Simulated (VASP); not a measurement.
# W (Im-3m) in VASP: single point with PBEsol

Aim: the single point of W with PBEsol.

All numbers are computed with VASP 6.6.1; they aren't measurements. Logs are shortened: lines on timing, memory, paths and dates and some standing lists are left out, and cuts for length are marked.

**1. The cell of the first run**

Symmetry: Im-3m, No. 229, cubic system. Conventional cell: a = 3.184 Å, b = 3.184 Å, c = 3.184 Å, α = 90.00°, β = 90.00°, γ = 90.00°. W (site symmetry m-3m) has 14 W at 2.76 to 3.18 Å within 3.6 Å.

**2. Single point, PBEsol**

INCAR reads:

```
ALGO     = Normal         # electronic algorithm
EDIFF    = 1E-6           # SCF threshold, eV
ENCUT    = 500            # plane-wave cutoff, eV
GGA      = PS             # functional
GGA_COMPAT= False        
ISIF     = 2              # what is computed and relaxed
ISMEAR   = -1             # smearing method
LASPH    = True           # aspherical terms in the spheres
LCHARG   = True           # write CHGCAR
LELF     = True           # ELF
LREAL    = False          # projectors in reciprocal space
LVHAR    = True         
LWAVE    = False          # write WAVECAR
NBANDS   = 21             # bands
NELM     = 120            # most SCF steps
PREC     = Accurate       # precision mode
SIGMA    = 0.0816         # smearing width, eV
```

KPOINTS reads:

```
k-points
0
Gamma
  8 8 8
```

POSCAR reads:

```
W
1.0
    3.1843638255      0.0000000000      0.0000000000
    0.0000000000      3.1843638255      0.0000000000
    0.0000000000      0.0000000000      3.1843638255
W
2
Direct
    0.0000000000      0.0000000000      0.0000000000
    0.5000000000      0.5000000000      0.5000000000
```

Potentials or basis: VASP PAW PBE potentials, release 64 (W_sv).

Launch:

```console
cat potpaw_PBE.64/W_sv/POTCAR > POTCAR
mpirun -np 1 vasp_std > vasp.out
```

OUTCAR:

```text
EDIFF = 1E-6
   ENCUT = 500
   GGA = PS
   ISIF = 2
   ISMEAR = -1
   LASPH = True
   LREAL = False
   NELM = 120
   PREC = Accurate

 ion  position               nearest neighbor table
   1  0.000  0.000  0.000-   2 2.76   2 2.76   2 2.76   2 2.76   2 2.76   2 2.76   2 2.76   2 2.76

   2  0.500  0.500  0.500-   1 2.76   1 2.76   1 2.76   1 2.76   1 2.76   1 2.76   1 2.76   1 2.76

  LATTYP: Found a simple cubic cell.
 ALAT       =     3.1843638255

  Lattice vectors:

 A1 = (   3.1843638255,   0.0000000000,   0.0000000000)
 A2 = (   0.0000000000,   3.1843638255,   0.0000000000)
 A3 = (   0.0000000000,   0.0000000000,   3.1843638255)

Analysis of symmetry for initial positions (statically):
=====================================================================
 Subroutine PRICEL returns following result:

  LATTYP: Found a body centered cubic cell.
 ALAT       =     3.1843638255

  Lattice vectors:

 A1 = (   1.5921819128,   1.5921819128,  -1.5921819127)
 A2 = (  -1.5921819128,   1.5921819127,   1.5921819127)
 A3 = (   1.5921819128,  -1.5921819127,   1.5921819128)

   2 primitive cells build up your supercell.

 Routine SETGRP: Setting up the symmetry group for a
 simple cubic supercell.

 Subroutine GETGRP returns: Found 48 space group operations
 (whereof 48 operations were pure point group operations)
 out of a pool of 48 trial point group operations.

The static configuration has the point symmetry O_h .

Analysis of symmetry for dynamics (positions and initial velocities):
=====================================================================
 Subroutine PRICEL returns following result:

  LATTYP: Found a body centered cubic cell.
 ALAT       =     3.1843638255

  Lattice vectors:

 A1 = (   1.5921819128,   1.5921819128,  -1.5921819127)
 A2 = (  -1.5921819128,   1.5921819127,   1.5921819127)
 A3 = (   1.5921819128,  -1.5921819127,   1.5921819128)

   2 primitive cells build up your supercell.

 Routine SETGRP: Setting up the symmetry group for a
 simple cubic supercell.

 Subroutine GETGRP returns: Found 48 space group operations
 (whereof 48 operations were pure point group operations)
 out of a pool of 48 trial point group operations.

The dynamic configuration has the point symmetry O_h .

 Subroutine INISYM returns: Found 48 space group operations
 (whereof 48 operations are pure point group operations),
 and found     2 'primitive' translations

----------------------------------------------------------------------------------------

                                     Primitive cell

  volume of cell :      16.1450

  direct lattice vectors                    reciprocal lattice vectors
     1.592181913  1.592181913 -1.592181913     0.314034468  0.314034468  0.000000000
    -1.592181913  1.592181913  1.592181913    -0.000000000  0.314034468  0.314034468
     1.592181913 -1.592181913  1.592181913     0.314034468  0.000000000  0.314034468

  length of vectors
     2.757739968  2.757739968  2.757739968     0.444111804  0.444111804  0.444111804

  position of ions in fractional coordinates (direct lattice)
     0.000000000  0.000000000  0.000000000

  ion indices of the primitive-cell ions
   primitive index   ion index
                 1           1

----------------------------------------------------------------------------------------

 KPOINTS: k-points

Automatic generation of k-mesh.
 Grid dimensions read from file:
 generate k-points for:    8    8    8

 Generating k-lattice:

  Cartesian coordinates                     Fractional coordinates (reciprocal lattice)
     0.039254309  0.000000000  0.000000000     0.125000000  0.000000000  0.000000000
     0.000000000  0.039254309  0.000000000     0.000000000  0.125000000  0.000000000
     0.000000000  0.000000000  0.039254309     0.000000000  0.000000000  0.125000000

  Length of vectors
     0.039254309  0.039254309  0.039254309

  Shift w.r.t. Gamma in fractional coordinates (k-lattice)
     0.000000000  0.000000000  0.000000000

 Subroutine IBZKPT returns following result:
 ===========================================

 Found     35 irreducible k-points:

 Following reciprocal coordinates:
            Coordinates               Weight
  0.000000  0.000000  0.000000      1.000000
  0.125000  0.000000  0.000000      6.000000
  0.250000  0.000000  0.000000      6.000000
  0.375000  0.000000  0.000000      6.000000
  0.500000  0.000000  0.000000      3.000000
  0.125000  0.125000  0.000000     12.000000
[... 16 lines left out ...]
  0.375000  0.375000  0.125000     24.000000
  0.500000  0.375000  0.125000     24.000000
 [... further k-points ...]
   k-points           NKPTS =     35   k-points in BZ     NKDIM =     35   number of bands    NBANDS=     21
   number of dos      NEDOS =    301   number of ions     NIONS =      2
   total plane-waves  NPLWV =  13824
   dimension x,y,z NGX =    24 NGY =   24 NGZ =   24
   dimension x,y,z NGXF=    48 NGYF=   48 NGZF=   48
   ions per type =               2
   NGX,Y,Z   is equivalent  to a cutoff of  12.53, 12.53, 12.53 a.u.
   NGXF,Y,Z  is equivalent  to a cutoff of  25.06, 25.06, 25.06 a.u.
 SYSTEM =  unknown system
   PREC   = accura    normal or accurate (medium, high low for compatibility)
   ISTART =      0    job   : 0-new  1-cont  2-samecut
   ICHARG =      2    charge: 1-file 2-atom 10-const
   ISPIN  =      1    spin polarized calculation?
   LNONCOLLINEAR =      F non collinear calculations
   LSORBIT =      F    spin-orbit coupling
   LASPH  =      T    aspherical Exc in radial PAW
   ENCUT  =  500.0 eV  36.75 Ry    6.06 a.u.   5.81  5.81  5.81*2*pi/ulx,y,z
   NELM   =    120;   NELMIN=  2; NELMDL= -5     # of ELM steps
   EDIFF  = 0.1E-05   stopping-criterion for ELM
   LREAL  =      F    real-space projection
   EDIFFG = 0.1E-04   stopping-criterion for IOM
   NSW    =      0    number of steps for IOM
   IBRION =     -1    ionic relax: 0-MD 1-quasi-New 2-CG
   NFREE  =      0    steps in history (QN), initial steepest desc. (CG)
   ISIF   =      2    stress and relaxation
   ISYM   =      2    0-nonsym 1-usesym 2-fastsym
   POTIM  = 0.5000    time-step for ionic-motion
   TEBEG  =    0.0;   TEEND  =   0.0 temperature during run
   PSTRESS=    0.0 pullay stress
   NELECT =      28.0000    total number of electrons
   NUPDOWN=      -1.0000    fix difference up-down
   EMIN   =  10.00;   EMAX   =-10.00  energy-range for DOS
   EFERMI =   0.00;   METHOD = LEGACY
   ISMEAR =    -1;   SIGMA  =   0.08  broadening in eV -4-tet -1-fermi 0-gaus
   EFERMI_NEDOS =   21; number of points for ismear=-14 and -15
   IALGO  =     38    algorithm
   IMIX   =      4    mixing-type and parameters
     AMIX     =   0.40;   BMIX     =  1.00
     AMIX_MAG =   1.60;   BMIX_MAG =  1.00
  volume/ion in A,a.u.               =      16.15       108.95
  Fermi-wavevector in a.u.,A,eV,Ry     =   1.561127  2.950102 33.158985  2.437117
  Thomas-Fermi vector in A             =   2.664238
   LORBIT       =      0    0 simple, 1 ext, 2 COOP (PROOUT), +10 PAW based schemes
   GGA     = PS    functional components
   LHFCALC =     F    Hartree Fock is set to
   AEXX    =    0.0000 exact exchange contribution
   IVDW    =     0    specifies the selected vdW correction
   LEPSILON=     F    determine dielectric tensor
   LRPA    =     F    only Hartree local field effects (RPA)
 non-spin polarized calculation
  energy-cutoff  :      500.00
  volume of cell :       32.29
 maximum number of plane-waves:       840
 NGX is ok and might be reduce to    24

 number of electron      27.9999993 magnetization

 Free energy of the ion-electron system (eV)
  ---------------------------------------------------
  ext. energy  EPLUGINS =         0.00000000
  ---------------------------------------------------
  free energy    TOTEN  =       -27.60080257 eV

  energy without entropy =      -27.57501640  energy(sigma->0) =      -27.58790948

 E-fermi :  11.0607     XC(G=0): -13.6579

 val. band max:       11.0468625272   @ k =   0.5000   0.1250   0.0000
 cond. band min:      11.0685167271   @ k =   0.5000   0.5000   0.1250
 fundamental gap:      0.0216541999
 Fermi energy:        11.0606837523

 k-point     1 :       0.0000    0.0000    0.0000
  band No.  band energies     occupation
      1     -63.1620      2.00000
      2     -62.9454      2.00000
      3     -27.6007      2.00000
      4     -27.6007      2.00000
      5     -27.6007      2.00000
      6     -26.7459      2.00000
[... 13 lines left out ...]
     20      19.1179      0.00000
     21      19.1179      0.00000

 k-point     2 :       0.1250    0.0000    0.0000
  band No.  band energies     occupation
      1     -63.1528      2.00000
      2     -62.9525      2.00000
      3     -27.6004      2.00000
      4     -27.5673      2.00000
      5     -27.5673      2.00000
      6     -26.8137      2.00000
[... 13 lines left out ...]
     20      17.9515      0.00000
     21      20.8651      0.00000

 k-point     3 :       0.2500    0.0000    0.0000
  band No.  band energies     occupation
      1     -63.1268      2.00000
      2     -62.9733      2.00000
      3     -27.5863      2.00000
      4     -27.4724      2.00000
      5     -27.4724      2.00000
      6     -26.9894      2.00000
[... 13 lines left out ...]
     20      15.9301      0.00000
     21      23.8800      0.00000

 k-point     4 :       0.3750    0.0000    0.0000
  band No.  band energies     occupation
      1     -63.0889      2.00000
      2     -63.0058      2.00000
      3     -27.5275      2.00000
      4     -27.3314      2.00000
      5     -27.3314      2.00000
      6     -27.2072      2.00000
[... 13 lines left out ...]
     20      14.5799      0.00000
     21      26.3986      0.00000

 k-point     5 :       0.5000    0.0000    0.0000
  band No.  band energies     occupation
      1     -63.0462      2.00000
      2     -63.0462      2.00000
      3     -27.4000      2.00000
      4     -27.4000      2.00000
      5     -27.1666      2.00000
      6     -27.1666      2.00000
[... 13 lines left out ...]
     20      14.3848      0.00000
     21      25.3670      0.00000

 k-point     6 :       0.1250    0.1250    0.0000
  band No.  band energies     occupation
      1     -63.1441      2.00000
      2     -62.9590      2.00000
      3     -27.6552      2.00000
      4     -27.5360      2.00000
      5     -27.4826      2.00000
      6     -26.9365      2.00000
[... 13 lines left out ...]
     20      18.9786      0.00000
     21      20.1057      0.00000

 k-point     7 :       0.2500    0.1250    0.0000
  band No.  band energies     occupation
      1     -63.1197      2.00000
      2     -62.9780      2.00000
      3     -27.6854      2.00000
      4     -27.4474      2.00000
      5     -27.3545      2.00000
      6     -27.1430      2.00000
[... 13 lines left out ...]
     20      17.1149      0.00000
     21      22.3525      0.00000
[... 291 lines left out ...]
      1     -63.0950      2.00000
      2     -62.9947      2.00000
      3     -27.7451      2.00000
      4     -27.4841      2.00000
      5     -27.4309      2.00000
      6     -27.0983      2.00000
[... 13 lines left out ...]
     20      19.7744      0.00000
     21      20.3768      0.00000

 k-point    21 :       0.3750    0.2500    0.1250
  band No.  band energies     occupation
      1     -63.0692      2.00000
      2     -63.0149      2.00000
      3     -27.7873      2.00000
      4     -27.6195      2.00000
      5     -27.3567      2.00000
      6     -27.0495      2.00000
[... 13 lines left out ...]
     20      18.0725      0.00000
     21      21.5702      0.00000

 k-point    22 :       0.5000    0.2500    0.1250
  band No.  band energies     occupation
      1     -63.0409      2.00000
      2     -63.0409      2.00000
      3     -27.7479      2.00000
      4     -27.7479      2.00000
      5     -27.2006      2.00000
      6     -27.2006      2.00000
[... 13 lines left out ...]
     20      16.2543      0.00000
     21      22.8993      0.00000

 k-point    23 :       0.3750    0.3750    0.1250
  band No.  band energies     occupation
      1     -63.0538      2.00000
      2     -63.0245      2.00000
      3     -27.8677      2.00000
      4     -27.7798      2.00000
      5     -27.2790      2.00000
      6     -27.1033      2.00000
[... 13 lines left out ...]
     20      18.3088      0.00000
     21      20.8350      0.00000

 k-point    24 :       0.5000    0.3750    0.1250
  band No.  band energies     occupation
      1     -63.0380      2.00000
      2     -63.0380      2.00000
      3     -27.8704      2.00000
      4     -27.8704      2.00000
      5     -27.1847      2.00000
      6     -27.1847      2.00000
[... 13 lines left out ...]
     20      17.3671      0.00000
     21      21.6454      0.00000

 [... further k-points ...]

------------------------ aborting loop because EDIFF is reached ----------------------------------------

  FORCE on cell =-STRESS in cart. coord.  units (eV):
  Direction    XX          YY          ZZ          XY          YZ          ZX
  --------------------------------------------------------------------------------------
  -------------------------------------------------------------------------------------
  Total       -1.6303884     -1.6303884     -1.6303884     -0.0000000     -0.0000000      0.0000000
  in kB      -80.8972232    -80.8972232    -80.8972232     -0.0000000     -0.0000000      0.0000000
  external PRESSURE =     -80.8972232 kB  Pullay stress =       0.0000000 kB

 VOLUME and BASIS-vectors are now :
 -----------------------------------------------------------------------------
  energy-cutoff  :      500.00
  volume of cell :       32.29
      direct lattice vectors                 reciprocal lattice vectors
     3.184363826  0.000000000  0.000000000     0.314034468  0.000000000  0.000000000
     0.000000000  3.184363826  0.000000000     0.000000000  0.314034468  0.000000000
     0.000000000  0.000000000  3.184363826     0.000000000  0.000000000  0.314034468

 POSITION                                       TOTAL-FORCE (eV/Angst)
 -----------------------------------------------------------------------------------
      0.00000      0.00000      0.00000         0.000000      0.000000      0.000000
      1.59218      1.59218      1.59218        -0.000000     -0.000000     -0.000000
 -----------------------------------------------------------------------------------
    total drift:                                0.000000      0.000000     -0.000000

  FREE ENERGIE OF THE ION-ELECTRON SYSTEM (eV)
  ---------------------------------------------------
  free  energy   TOTEN  =       -27.6008025656 eV

  energy  without entropy=      -27.5750163995  energy(sigma->0) =      -27.58790948
```

It took 17 s on 1 thread of Intel Xeon 8259CL, shared host; peak memory 0.15 GiB.

Results:

- Free energy: -27.6008 eV
- Pressure: -8.1 GPa
- Band gap on the k mesh: zero (bands 14 and 15 overlap by 1.16 eV)

Caveat: the cell stands under tension; the PAW data sets were made with another functional, which shifts forces and pressure a little; spin-orbit coupling is left out, which moves the levels of the heavy elements.

The gap in the log of VASP goes by the Fermi energy; the results here count the filled bands.